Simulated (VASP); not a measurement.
# Zr in VASP: a series of runs, part 3 of 4

VASP 6.6.1.

## 5. Electric field gradients, LDA (equal xy, yz and zx shear strains of -2 %)

INCAR reads:

```
SYSTEM = Zr
  PREC = Accurate
  ENCUT = 520
  EDIFF = 1E-8
  ISMEAR = -1
  SIGMA = 0.03
  LREAL = .FALSE.
  LASPH = .TRUE.
  NELM = 80
  ALGO = Normal
  ISIF = 2
  LWAVE = .FALSE.
  LCHARG = .FALSE.
  GGA = CA
  LEFG = .TRUE.
  NBANDS = 12
```

KPOINTS reads:

```
Automatic mesh
0
G
  16 16 16
  0 0 0
```

POSCAR reads:

```
Zr
1.0
   -1.8462000000      1.8100000000      1.8100000000
    1.8100000000     -1.8462000000      1.8100000000
    1.8100000000      1.8100000000     -1.8462000000
Zr
1
Direct
    0.0000000000      0.0000000000      0.0000000000
```

Potentials or basis: VASP PAW LDA potentials, release 64 (Zr_sv).

Started as:

```console
$ cat potpaw_LDA.64/Zr_sv/POTCAR > POTCAR
$ mpirun -np 1 vasp_std > vasp.out
```

OUTCAR:

```text
SYSTEM = Zr
   PREC = Accurate
   ENCUT = 520
   EDIFF = 1E-8
   ISMEAR = -1
   LREAL = .FALSE.
   LASPH = .TRUE.
   NELM = 80
   ISIF = 2
   GGA = CA

 ion  position               nearest neighbor table
   1  0.000  0.000  0.000-

  LATTYP: Found a trigonal (rhomboedric) cell.
 ALAT       =     3.1560504495
 COS(alpha) =    -0.3420602552

  Lattice vectors:

 A1 = (  -1.8462000000,   1.8100000000,   1.8100000000)
 A2 = (   1.8100000000,  -1.8462000000,   1.8100000000)
 A3 = (   1.8100000000,   1.8100000000,  -1.8462000000)

Analysis of symmetry for initial positions (statically):
=====================================================================
 Subroutine PRICEL returns:
 Original cell was already a primitive cell.

 Routine SETGRP: Setting up the symmetry group for a
 trigonal (rhombohedral) supercell.

 Subroutine GETGRP returns: Found 12 space group operations
 (whereof 12 operations were pure point group operations)
 out of a pool of 12 trial point group operations.

The static configuration has the point symmetry D_3d.

Analysis of symmetry for dynamics (positions and initial velocities):
=====================================================================
 Subroutine PRICEL returns:
 Original cell was already a primitive cell.

 Routine SETGRP: Setting up the symmetry group for a
 trigonal (rhombohedral) supercell.

 Subroutine GETGRP returns: Found 12 space group operations
 (whereof 12 operations were pure point group operations)
 out of a pool of 12 trial point group operations.

The dynamic configuration has the point symmetry D_3d.

 Subroutine INISYM returns: Found 12 space group operations
 (whereof 12 operations are pure point group operations),
 and found     1 'primitive' translations

----------------------------------------------------------------------------------------

                                     Primitive cell

  volume of cell :      23.7118

  direct lattice vectors                    reciprocal lattice vectors
    -1.846200000  1.810000000  1.810000000     0.005581796  0.279089810  0.279089810
     1.810000000 -1.846200000  1.810000000     0.279089810  0.005581796  0.279089810
     1.810000000  1.810000000 -1.846200000     0.279089810  0.279089810  0.005581796

  length of vectors
     3.156050450  3.156050450  3.156050450     0.394732062  0.394732062  0.394732062

  position of ions in fractional coordinates (direct lattice)
     0.000000000  0.000000000  0.000000000

  ion indices of the primitive-cell ions
   primitive index   ion index
                 1           1

----------------------------------------------------------------------------------------

 KPOINTS: Automatic mesh

Automatic generation of k-mesh.
 Grid dimensions read from file:
 generate k-points for:   16   16   16

 Generating k-lattice:

[... 72 lines left out ...]
   NELECT =      12.0000    total number of electrons
   NUPDOWN=      -1.0000    fix difference up-down
   EMIN   =  10.00;   EMAX   =-10.00  energy-range for DOS
   EFERMI =   0.00;   METHOD = LEGACY
   ISMEAR =    -1;   SIGMA  =   0.03  broadening in eV -4-tet -1-fermi 0-gaus
   EFERMI_NEDOS =   21; number of points for ismear=-14 and -15
   IALGO  =     38    algorithm
   IMIX   =      4    mixing-type and parameters
     AMIX     =   0.40;   BMIX     =  1.00
     AMIX_MAG =   1.60;   BMIX_MAG =  1.00
  volume/ion in A,a.u.               =      23.71       160.02
  Fermi-wavevector in a.u.,A,eV,Ry     =   1.304609  2.465354 23.157182  1.702005
  Thomas-Fermi vector in A             =   2.435533
   LORBIT       =      0    0 simple, 1 ext, 2 COOP (PROOUT), +10 PAW based schemes
   GGA     = CA    functional components
   LHFCALC =     F    Hartree Fock is set to
   AEXX    =    0.0000 exact exchange contribution
   IVDW    =     0    specifies the selected vdW correction
   LEPSILON=     F    determine dielectric tensor
   LRPA    =     F    only Hartree local field effects (RPA)
 non-spin polarized calculation
  energy-cutoff  :      520.00
  volume of cell :       23.71
 maximum number of plane-waves:       658
   NGX = 11   NGY = 11   NGZ = 11

 number of electron      12.0000000 magnetization

 Free energy of the ion-electron system (eV)
  ---------------------------------------------------
  ext. energy  EPLUGINS =         0.00000000
  ---------------------------------------------------
  free energy    TOTEN  =        -9.16591743 eV

  energy without entropy =       -9.16007055  energy(sigma->0) =       -9.16299399

 E-fermi :   8.3073     XC(G=0): -11.2058

 val. band max:        8.3022416518   @ k =   0.2500   0.0625   0.0000
 cond. band min:       8.3074810388   @ k =  -0.3125   0.2500   0.1250
 fundamental gap:      0.0052393870
 Fermi energy:         8.3073494274

 k-point     1 :       0.0000    0.0000    0.0000
  band No.  band energies     occupation
      1     -39.9461      2.00000
      2     -17.6383      2.00000
      3     -17.6383      2.00000
      4     -17.5764      2.00000
      5       2.9971      2.00000
      6       9.1263      0.00000
      7       9.4906      0.00000
      8       9.4906      0.00000
      9      11.8385      0.00000
     10      11.8385      0.00000
     11      20.4097      0.00000
     12      20.8217      0.00000
[... 331 lines left out ...]
 k-point    24 :      -0.0625    0.0625    0.0000
  band No.  band energies     occupation
      1     -39.9411      2.00000
      2     -17.6745      2.00000
      3     -17.6461      2.00000
      4     -17.5797      2.00000
      5       3.1255      2.00000
      6       9.0681      0.00000
      7       9.4255      0.00000
      8       9.6124      0.00000
      9      11.7299      0.00000
     10      11.8441      0.00000
     11      20.6995      0.00000
     12      20.9203      0.00000

 [... further k-points ...]

------------------------ aborting loop because EDIFF is reached ----------------------------------------

  FORCE on cell =-STRESS in cart. coord.  units (eV):
  Direction    XX          YY          ZZ          XY          YZ          ZX
  --------------------------------------------------------------------------------------
  -------------------------------------------------------------------------------------
  Total       -1.3971413     -1.3971413     -1.3971413      0.0556079      0.0556079      0.0556079
  in kB      -94.4031228    -94.4031228    -94.4031228      3.7573571      3.7573571      3.7573571
  external PRESSURE =     -94.4031228 kB  Pullay stress =       0.0000000 kB

 VOLUME and BASIS-vectors are now :
 -----------------------------------------------------------------------------
  energy-cutoff  :      520.00
  volume of cell :       23.71
      direct lattice vectors                 reciprocal lattice vectors
    -1.846200000  1.810000000  1.810000000     0.005581796  0.279089810  0.279089810
     1.810000000 -1.846200000  1.810000000     0.279089810  0.005581796  0.279089810
     1.810000000  1.810000000 -1.846200000     0.279089810  0.279089810  0.005581796

 POSITION                                       TOTAL-FORCE (eV/Angst)
 -----------------------------------------------------------------------------------
      0.00000      0.00000      0.00000        -0.000000      0.000000     -0.000000
 -----------------------------------------------------------------------------------
    total drift:                                0.000000      0.000000      0.000000

  FREE ENERGIE OF THE ION-ELECTRON SYSTEM (eV)
  ---------------------------------------------------
  free  energy   TOTEN  =        -9.1659174329 eV

  energy  without entropy=       -9.1600705482  energy(sigma->0) =       -9.16299399

 Electric field gradients (V/A^2)
---------------------------------------------------------------------
 ion       V_xx      V_yy      V_zz      V_xy      V_xz      V_yz
---------------------------------------------------------------------
   1      -0.000    -0.000    -0.000    11.392    11.392    11.392
---------------------------------------------------------------------

 Electric field gradients after diagonalization (V/A^2)
 (convention: |V_zz| > |V_xx| > |V_yy|)
----------------------------------------------------------------------
 ion       V_xx      V_yy      V_zz     asymmetry (V_yy - V_xx)/ V_zz
----------------------------------------------------------------------
   1     -11.392   -11.392    22.785       0.000
----------------------------------------------------------------------

           NMR quadrupolar parameters

 Cq : quadrupolar parameter    Cq=e*Q*V_zz/h
 eta: asymmetry parameters     (V_yy - V_xx)/ V_zz
 Q  : nuclear electric quadrupole moment in mb (millibarn)
----------------------------------------------------------------------
 ion       Cq(MHz)       eta       Q (mb)
----------------------------------------------------------------------
   1       0.055       0.000       1.000
----------------------------------------------------------------------
```

OSZICAR:

```text
N       E                     dE             d eps       ncg     rms          rms(c)
DAV:   1     0.859415114810E+02    0.85942E+02   -0.68771E+03 10048   0.994E+02
DAV:   2    -0.650737102665E+01   -0.92449E+02   -0.89855E+02 11584   0.269E+02
DAV:   3    -0.947684934883E+01   -0.29695E+01   -0.29229E+01 15032   0.408E+01
DAV:   4    -0.953994458772E+01   -0.63095E-01   -0.63049E-01 11536   0.571E+00
DAV:   5    -0.954143936290E+01   -0.14948E-02   -0.14947E-02 14404   0.630E-01    0.989E+00
DAV:   6    -0.922438909343E+01    0.31705E+00   -0.39900E-01 10940   0.556E+00    0.385E+00
DAV:   7    -0.916503288123E+01    0.59356E-01   -0.17890E-01 12372   0.345E+00    0.622E-01
DAV:   8    -0.916590649991E+01   -0.87362E-03   -0.95222E-03 11784   0.110E+00    0.957E-02
DAV:   9    -0.916592371545E+01   -0.17216E-04   -0.29710E-04 13024   0.161E-01    0.192E-02
DAV:  10    -0.916591785398E+01    0.58615E-05   -0.16009E-05 11496   0.382E-02    0.828E-03
DAV:  11    -0.916591755491E+01    0.29907E-06   -0.11776E-06 12084   0.112E-02    0.251E-03
DAV:  12    -0.916591742979E+01    0.12513E-06   -0.19905E-07 11996   0.398E-03    0.374E-04
DAV:  13    -0.916591743293E+01   -0.31469E-08   -0.69389E-09  8860   0.651E-04
   1 F= -.91659174E+01 E0= -.91629940E+01  d E =-.584688E-02
```

Run time: 28 s. Hardware: 1 thread of Intel Xeon 6975P-C (Granite Rapids), shared host; peak memory 0.21 GiB.

What came out:

```yaml
Free_energy: -9.1659 eV
Pressure: -9.4 GPa
Band_gap_on_the_k_mesh: zero (bands 6 and 7 overlap by 1.71 eV)
Largest_electric_field_gradient_by_atom: Zr +22.8 V/Å²
```

Stress tensor (GPa, compression positive):
```
-9.44  0.38  0.38
 0.38 -9.44  0.38
 0.38  0.38 -9.44
```

Electric field gradients, principal values (V/Å²):
| atom | least | middle | greatest (by size) |
| --- | --- | --- | --- |
| 1 Zr | -11.392 | -11.392 | 22.785 |

Caveat: the cell differs from its parent crystal (equal xy, yz and zx shear strains of -2 %); the cell stands under tension; without QUAD_EFG the Cq values of the log hold for a quadrupole moment of 1 mb, not for the nuclei.

(Continued in part 4 of 4.)
